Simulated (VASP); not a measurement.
# Zr4H (Im-3m) in VASP: notebook

Runs on Zr4H. Level: PBE. Tasks: single point, relaxation of cell and atoms.

Everything below comes from runs of VASP 6.6.1. Logs are shortened: lines on timing, memory, paths and dates and some standing lists are left out, and cuts for length are marked.

**1. The cell of the first run**

It takes space group Im-3m (No. 229, cubic). The conventional cell has a = 5.283 Å, b = 5.283 Å, c = 5.283 Å, α = 90.00°, β = 90.00°, γ = 90.00°. Zr (site symmetry -3m) has 2 H at 2.29 Å and 6 Zr at 2.64 Å within 3.0 Å. Within 3.0 Å of H (site symmetry m-3m) lie 8 Zr at 2.29 Å.

The cell was generated, and may not be a known phase.

**2. Single point, PBE**

Contents of INCAR:

```
PREC = Accurate ; ENCUT = 520
EDIFF = 1E-6 ; ISMEAR = 0
SIGMA = 0.1 ; LREAL = F
LASPH = T ; NELM = 60
ALGO = Normal ; ISIF = 2
LWAVE = F ; LCHARG = F
GGA = PE ; NBANDS = 32
```

Contents of KPOINTS:

```
regular mesh
0
Gamma
  6 6 6
```

Contents of POSCAR:

```
Zr4H
1.0
   -2.6416731000      2.6416731000      2.6416731000
    2.6416731000     -2.6416731000      2.6416731000
    2.6416731000      2.6416731000     -2.6416731000
Zr H
4 1
Direct
    0.0000000000      0.0000000000      0.5000000000
    0.0000000000      0.5000000000      0.0000000000
    0.5000000000      0.0000000000      0.0000000000
    0.5000000000      0.5000000000      0.5000000000
    0.0000000000      0.0000000000      0.0000000000
```

Potentials or basis: VASP PAW PBE potentials, release 64 (Zr_sv, H).

The run is started by

```sh
> cat potpaw_PBE.64/Zr_sv/POTCAR potpaw_PBE.64/H/POTCAR > POTCAR
> mpirun -np 1 vasp_std > vasp.out
```

OUTCAR:

```text
PREC = Accurate
   ENCUT = 520
   EDIFF = 1E-6
   ISMEAR = 0
   LREAL = F
   LASPH = T
   NELM = 60
   ISIF = 2
   GGA = PE

 ion  position               nearest neighbor table
   1  0.000  0.000  0.500-   5 2.29   5 2.29   4 2.64   2 2.64   3 2.64   2 2.64   3 2.64   4 2.64
                             3 3.74   3 3.74   2 3.74   4 3.74   4 3.74   3 3.74   4 3.74   2 3.74
   2  0.000  0.500  0.000-   5 2.29   5 2.29   4 2.64   1 2.64   3 2.64   1 2.64   4 2.64   3 2.64
                             4 3.74   1 3.74   3 3.74   4 3.74   3 3.74   3 3.74   4 3.74   1 3.74
   3  0.500  0.000  0.000-   5 2.29   5 2.29   4 2.64   1 2.64   4 2.64   2 2.64   1 2.64   2 2.64
                             4 3.74   2 3.74   4 3.74   1 3.74   1 3.74   2 3.74   2 3.74   4 3.74
   4  0.500  0.500  0.500-   5 2.29   5 2.29   3 2.64   1 2.64   3 2.64   2 2.64   1 2.64   2 2.64
                             3 3.74   1 3.74   3 3.74   2 3.74   1 3.74   2 3.74   1 3.74   3 3.74
   5  0.000  0.000  0.000-   1 2.29   2 2.29   3 2.29   4 2.29   1 2.29   2 2.29   3 2.29   4 2.29

  LATTYP: Found a body centered cubic cell.
 ALAT       =     5.2833462000

  Lattice vectors:

 A1 = (  -2.6416731000,   2.6416731000,   2.6416731000)
 A2 = (   2.6416731000,  -2.6416731000,   2.6416731000)
 A3 = (   2.6416731000,   2.6416731000,  -2.6416731000)

Analysis of symmetry for initial positions (statically):
=====================================================================
 Subroutine PRICEL returns:
 Original cell was already a primitive cell.

 Routine SETGRP: Setting up the symmetry group for a
 body centered cubic supercell.

 Subroutine GETGRP returns: Found 48 space group operations
 (whereof 48 operations were pure point group operations)
 out of a pool of 48 trial point group operations.

The static configuration has the point symmetry O_h .

Analysis of symmetry for dynamics (positions and initial velocities):
=====================================================================
 Subroutine PRICEL returns:
 Original cell was already a primitive cell.

 Routine SETGRP: Setting up the symmetry group for a
 body centered cubic supercell.

 Subroutine GETGRP returns: Found 48 space group operations
 (whereof 48 operations were pure point group operations)
 out of a pool of 48 trial point group operations.

The dynamic configuration has the point symmetry O_h .

 Subroutine INISYM returns: Found 48 space group operations
 (whereof 48 operations are pure point group operations),
[... 94 lines left out ...]
   LREAL  =      F    real-space projection
   EDIFFG = 0.1E-04   stopping-criterion for IOM
   NSW    =      0    number of steps for IOM
   IBRION =     -1    ionic relax: 0-MD 1-quasi-New 2-CG
   NFREE  =      0    steps in history (QN), initial steepest desc. (CG)
   ISIF   =      2    stress and relaxation
   ISYM   =      2    0-nonsym 1-usesym 2-fastsym
   POTIM  = 0.5000    time-step for ionic-motion
   TEBEG  =    0.0;   TEEND  =   0.0 temperature during run
   PSTRESS=    0.0 pullay stress
   NELECT =      49.0000    total number of electrons
   NUPDOWN=      -1.0000    fix difference up-down
   EMIN   =  10.00;   EMAX   =-10.00  energy-range for DOS
   EFERMI =   0.00;   METHOD = LEGACY
   ISMEAR =     0;   SIGMA  =   0.10  broadening in eV -4-tet -1-fermi 0-gaus
   EFERMI_NEDOS =   21; number of points for ismear=-14 and -15
   IALGO  =     38    algorithm
   IMIX   =      4    mixing-type and parameters
     AMIX     =   0.40;   BMIX     =  1.00
     AMIX_MAG =   1.60;   BMIX_MAG =  1.00
  volume/ion in A,a.u.               =      14.75        99.52
  Fermi-wavevector in a.u.,A,eV,Ry     =   1.428591  2.699645 27.767737  2.040871
  Thomas-Fermi vector in A             =   2.548636
   LORBIT       =      0    0 simple, 1 ext, 2 COOP (PROOUT), +10 PAW based schemes
   GGA     = PE    functional components
   LHFCALC =     F    Hartree Fock is set to
   AEXX    =    0.0000 exact exchange contribution
   IVDW    =     0    specifies the selected vdW correction
   LEPSILON=     F    determine dielectric tensor
   LRPA    =     F    only Hartree local field effects (RPA)
 non-spin polarized calculation
 Gauss-broadening in eV      SIGMA  =   0.10
  energy-cutoff  :      520.00
  volume of cell :       73.74
 maximum number of plane-waves:      2006
 NGX is ok and might be reduce to    36

 number of electron      49.0000000 magnetization

 Free energy of the ion-electron system (eV)
  ---------------------------------------------------
  ext. energy  EPLUGINS =         0.00000000
  ---------------------------------------------------
  free energy    TOTEN  =       -31.92766837 eV

  energy without entropy =      -31.88853609  energy(sigma->0) =      -31.90810223

 E-fermi :  11.8702     XC(G=0): -12.2496

 val. band max:       11.8701544822   @ k =   0.5000   0.5000   0.1667
 cond. band min:      11.8706763372   @ k =   0.5000   0.5000   0.3333
 fundamental gap:      0.0005218550
 Fermi energy:        11.8701633439

 k-point     1 :       0.0000    0.0000    0.0000
  band No.  band energies     occupation
      1     -36.7973      2.00000
      2     -36.0094      2.00000
      3     -36.0094      2.00000
      4     -36.0094      2.00000
      5     -15.6869      2.00000
      6     -15.6869      2.00000
[... 549 lines left out ...]
     31      14.5334      0.00000
     32      14.7704      0.00000

------------------------ aborting loop because EDIFF is reached ----------------------------------------

  FORCE on cell =-STRESS in cart. coord.  units (eV):
  Direction    XX          YY          ZZ          XY          YZ          ZX
  --------------------------------------------------------------------------------------
  -------------------------------------------------------------------------------------
  Total       17.8020557     17.8020557     17.8020557     -0.0000000     -0.0000000     -0.0000000
  in kB      386.7973823    386.7973823    386.7973823     -0.0000000     -0.0000000     -0.0000000
  external PRESSURE =     386.7973823 kB  Pullay stress =       0.0000000 kB

 VOLUME and BASIS-vectors are now :
 -----------------------------------------------------------------------------
  energy-cutoff  :      520.00
  volume of cell :       73.74
      direct lattice vectors                 reciprocal lattice vectors
    -2.641673100  2.641673100  2.641673100     0.000000000  0.189273987  0.189273987
     2.641673100 -2.641673100  2.641673100     0.189273987  0.000000000  0.189273987
     2.641673100  2.641673100 -2.641673100     0.189273987  0.189273987  0.000000000

 POSITION                                       TOTAL-FORCE (eV/Angst)
 -----------------------------------------------------------------------------------
      1.32084      1.32084     -1.32084         0.000000     -0.000000     -0.000000
      1.32084     -1.32084      1.32084        -0.000000     -0.000000      0.000000
     -1.32084      1.32084      1.32084        -0.000000      0.000000     -0.000000
      1.32084      1.32084      1.32084        -0.000000      0.000000      0.000000
      0.00000      0.00000      0.00000         0.000000     -0.000000      0.000000
 -----------------------------------------------------------------------------------
    total drift:                               -0.000000     -0.000000      0.000000

  FREE ENERGIE OF THE ION-ELECTRON SYSTEM (eV)
  ---------------------------------------------------
  free  energy   TOTEN  =       -31.9276683732 eV

  energy  without entropy=      -31.8885360883  energy(sigma->0) =      -31.90810223
```

Run time: 21 s. Hardware: 1 thread of Intel Xeon 6975P-C (Granite Rapids), shared host; peak memory 0.2 GiB.

Results:

| Item | Value |
| --- | --- |
| Free energy | -31.9277 eV |
| Pressure | 38.7 GPa |
| Band gap on the k mesh | zero (an odd number of electrons rules out a gap without spin polarisation) |

Caveat: the cell stands under pressure.

**3. Single point, PBE**

This run uses another cell than the first one, of 19.82 Å³/atom.

Contents of INCAR:

```
SYSTEM = Zr4H
  PREC = Accurate
  ENCUT = 520
  EDIFF = 1E-6
  ISMEAR = 0
  SIGMA = 0.1
  LREAL = .False.
  LASPH = .True.
  NELM = 100
  ALGO = Normal
  ISIF = 2
  LWAVE = .False.
  LCHARG = .True.
  GGA = PE
  LELF = .True.
  LVHAR = .True.
  NBANDS = 32
```

Contents of KPOINTS:

```
Automatic mesh
0
Gamma
  10 10 10
  0 0 0
```

POSCAR, as its differences from that of step 2:

```diff
@@ -2,5 +2,5 @@
 1.0
-   -2.6416731000      2.6416731000      2.6416731000
-    2.6416731000     -2.6416731000      2.6416731000
-    2.6416731000      2.6416731000     -2.6416731000
+   -2.9153647603      2.9153647603      2.9153647603
+    2.9153647603     -2.9153647603      2.9153647603
+    2.9153647603      2.9153647603     -2.9153647603
 Zr H
```

Potentials or basis: VASP PAW PBE potentials, release 64 (Zr_sv, H).

The run is started by

```sh
> cat potpaw_PBE.64/Zr_sv/POTCAR potpaw_PBE.64/H/POTCAR > POTCAR
> mpirun -np 1 vasp_std > vasp.out
```

OUTCAR:

```text
SYSTEM = Zr4H
   PREC = Accurate
   ENCUT = 520
   EDIFF = 1E-6
   ISMEAR = 0
   LREAL = .False.
   LASPH = .True.
   NELM = 100
   ISIF = 2
   GGA = PE

 ion  position               nearest neighbor table
   1  0.000  0.000  0.500-   2 2.92   3 2.92   4 2.92   2 2.92   3 2.92   4 2.92
   2  0.000  0.500  0.000-   1 2.92   3 2.92   4 2.92   1 2.92   4 2.92   3 2.92
   3  0.500  0.000  0.000-   1 2.92   2 2.92   4 2.92   4 2.92   1 2.92   2 2.92
   4  0.500  0.500  0.500-   1 2.92   2 2.92   3 2.92   3 2.92   2 2.92   1 2.92
   5  0.000  0.000  0.000-

  LATTYP: Found a body centered cubic cell.
 ALAT       =     5.8307295206

  Lattice vectors:

 A1 = (  -2.9153647603,   2.9153647603,   2.9153647603)
 A2 = (   2.9153647603,  -2.9153647603,   2.9153647603)
 A3 = (   2.9153647603,   2.9153647603,  -2.9153647603)

Analysis of symmetry for initial positions (statically):
=====================================================================
 Subroutine PRICEL returns:
 Original cell was already a primitive cell.

 Routine SETGRP: Setting up the symmetry group for a
 body centered cubic supercell.

 Subroutine GETGRP returns: Found 48 space group operations
[... 176 lines left out ...]
 fundamental gap:      0.0031827131
 Fermi energy:         8.1940416118

 k-point     1 :       0.0000    0.0000    0.0000
  band No.  band energies     occupation
      1     -40.4172      2.00000
      2     -40.1394      2.00000
      3     -40.1394      2.00000
      4     -40.1394      2.00000
      5     -18.8873      2.00000
      6     -18.8873      2.00000
[... 829 lines left out ...]
     31      11.2744      0.00000
     32      11.2820      0.00000

 [... further k-points ...]

------------------------ aborting loop because EDIFF is reached ----------------------------------------

  FORCE on cell =-STRESS in cart. coord.  units (eV):
  Direction    XX          YY          ZZ          XY          YZ          ZX
  --------------------------------------------------------------------------------------
  -------------------------------------------------------------------------------------
  Total        0.0195509      0.0195509      0.0195509     -0.0000000     -0.0000000     -0.0000000
  in kB        0.3160373      0.3160373      0.3160373     -0.0000000     -0.0000000     -0.0000000
  external PRESSURE =       0.3160373 kB  Pullay stress =       0.0000000 kB

 VOLUME and BASIS-vectors are now :
 -----------------------------------------------------------------------------
  energy-cutoff  :      520.00
  volume of cell :       99.11
      direct lattice vectors                 reciprocal lattice vectors
    -2.915364760  2.915364760  2.915364760     0.000000000  0.171505126  0.171505126
     2.915364760 -2.915364760  2.915364760     0.171505126  0.000000000  0.171505126
     2.915364760  2.915364760 -2.915364760     0.171505126  0.171505126  0.000000000

 POSITION                                       TOTAL-FORCE (eV/Angst)
 -----------------------------------------------------------------------------------
      1.45768      1.45768     -1.45768        -0.000000      0.000000      0.000000
      1.45768     -1.45768      1.45768        -0.000000      0.000000      0.000000
     -1.45768      1.45768      1.45768         0.000000     -0.000000     -0.000000
      1.45768      1.45768      1.45768        -0.000000     -0.000000     -0.000000
      0.00000      0.00000      0.00000         0.000000     -0.000000      0.000000
 -----------------------------------------------------------------------------------
    total drift:                                0.000000     -0.000000      0.000000

  FREE ENERGIE OF THE ION-ELECTRON SYSTEM (eV)
  ---------------------------------------------------
  free  energy   TOTEN  =       -34.4282485335 eV

  energy  without entropy=      -34.3913583071  energy(sigma->0) =      -34.40980342
```

stdout:

```text
POSCAR found type information on POSCAR ZrH
 POSCAR found :  2 types and       5 ions
 scaLAPACK will be used
 LDA part: xc-table for (Slater+PW92), standard interpolation
 POSCAR, INCAR and KPOINTS ok, starting setup
 FFT: planning ... GRIDC
 FFT: planning ... GRID_SOFT
 FFT: planning ... GRID
 WAVECAR not read
 entering main loop
```

Wall time 78 s (1 thread of Intel Xeon 6975P-C (Granite Rapids), shared host); peak memory 0.29 GiB.

Results:

| Property | Result |
| --- | --- |
| Free energy | -34.4282 eV |
| Pressure | 0.0 GPa |
| Band gap on the k mesh | zero (an odd number of electrons rules out a gap without spin polarisation) |

**4. Relaxation of cell and atoms, PBE**

This run uses another cell than the first one, of 19.79 Å³/atom.

Contents of INCAR:

```
SYSTEM = Zr4H
PREC = Accurate
ENCUT = 600
EDIFF = 1E-6
ISMEAR = 0
SIGMA = 0.1
LREAL = .False.
LASPH = .True.
NELM = 60
ALGO = Normal
ISIF = 3
LWAVE = .False.
LCHARG = .False.
GGA = PE
IBRION = 2
NSW = 100
EDIFFG = -0.01
```

KPOINTS is that of step 3.

POSCAR, as its differences from that of step 3:

```diff
@@ -2,5 +2,5 @@
 1.0
-   -2.9153647603      2.9153647603      2.9153647603
-    2.9153647603     -2.9153647603      2.9153647603
-    2.9153647603      2.9153647603     -2.9153647603
+   -2.9135956736      2.9135956736      2.9135956736
+    2.9135956736     -2.9135956736      2.9135956736
+    2.9135956736      2.9135956736     -2.9135956736
 Zr H
```

The run is started by

```sh
> cat potpaw_PBE.64/Zr_sv/POTCAR potpaw_PBE.64/H/POTCAR > POTCAR
> mpirun -np 1 vasp_std > vasp.out
```

Wall time 2 min (1 thread of Intel Xeon 6975P-C (Granite Rapids), shared host); peak memory 0.32 GiB.

It converged, with:

- Free energy: -34.4283 eV
- Relaxed volume: 19.85 Å³/atom
- Relaxed cell: a = 5.052 Å, b = 5.052 Å, c = 5.052 Å, α = 109.47°, β = 109.47°, γ = 109.47°
- Space group after relaxing (to 0.1 Å): Im-3m (No. 229)
- Energy gained by relaxing: 0.0 meV/atom
- Ionic steps: 2
- Pressure after relaxing: -0.1 GPa
- Band gap on the k mesh: zero (an odd number of electrons rules out a gap without spin polarisation)

The path:
| step | energy change (eV) | largest force (eV/Å) | pressure (GPa) | volume (Å³) |
| --- | --- | --- | --- | --- |
| 1 | 0.0000 | 0.0000 | 0.19 | 98.93 |
| 2 | -0.0001 | 0.0000 | -0.07 | 99.27 |

Final structure:
```cif
data_structure
_symmetry_space_group_name_H-M 'P 1'
_symmetry_Int_Tables_number 1
_cell_length_a 5.0523
_cell_length_b 5.0523
_cell_length_c 5.0523
_cell_angle_alpha 109.471
_cell_angle_beta 109.471
_cell_angle_gamma 109.471
_cell_volume 99.27
loop_
_atom_site_label
_atom_site_type_symbol
_atom_site_fract_x
_atom_site_fract_y
_atom_site_fract_z
_atom_site_occupancy
Zr1 Zr 0.00000 0.00000 0.50000 1
Zr2 Zr 0.00000 0.50000 0.00000 1
Zr3 Zr 0.50000 0.00000 0.00000 1
Zr4 Zr 0.50000 0.50000 0.50000 1
H1 H 0.00000 0.00000 0.00000 1
```

Levels at points of the mesh, in eV from the Fermi level:
```
           k point  band 21  band 22  band 23  band 24  band 25  band 26  band 27  band 28
(0.00, 0.00, 0.00)    -1.68    -1.68    -0.32    -0.32    -0.32     3.10     3.10     3.10
(0.50, 0.00, 0.00)    -0.83    -0.70    -0.14     0.07     0.17     0.56     0.71     0.78
(0.50, 0.50, 0.50)    -1.58    -1.58    -1.58    -0.83    -0.83    -0.83     0.39     0.39
```

**5. Overview**

```csv
task,cell,k mesh,cutoff (eV),gap on the mesh (eV),pressure (GPa)
single point,"a = 4.576 Å, angles 109.5°, 5 atoms",6 × 6 × 6,520,none,38.7
single point,"a = 5.050 Å, angles 109.5°, 5 atoms",10 × 10 × 10,520,none,0.0
relaxation of cell and atoms,"relaxed from a = 5.046 Å, angles 109.5°, 5 atoms",10 × 10 × 10,600,none,-0.1
```

Alike in all rows: level PBE; potentials or basis VASP PAW PBE potentials, release 64 (Zr_sv, H); no spin polarisation; smearing gaussian 0.1 eV.

Caveats: the cell stands under pressure (at least some runs).

Total energies depend on the potentials used, so only differences within one code and one set of settings carry meaning.
